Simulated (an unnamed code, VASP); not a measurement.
# Two plane-wave programs on TlCl

```
Tl Cl
1.0
     4.05037    0.00000    0.00000
     0.00000    4.05037    0.00000
     0.00000    0.00000    4.05037
Tl Cl
1 1
Direct
  0.00000 0.00000 0.00000
  0.50000 0.50000 0.50000
```

Alike in both runs: task single point; functional PBE; k mesh 4 × 4 × 4; occupations gaussian, width 0.1 eV; no spin polarisation.

|  | VASP | unnamed code |
| --- | --- | --- |
| version | VASP 6.6.1 | unnamed code |
| potentials or method | VASP PAW PBE potentials, release 64 (Tl_d, Cl) | scalar-relativistic, plane waves, PAW |
| plane-wave cutoff (eV) | 500 | 420 |
| valence electrons in the cell | 20 | 20 |

```csv
,VASP,unnamed code,unnamed code less VASP
gap on the k mesh at the Fermi level (eV),2.42,2.41,-0.005
least direct gap on the mesh (eV),2.42,2.41,-0.005
pressure (GPa),-1.9,-1.8,+0.06
```

Neither program's run includes spin-orbit coupling.
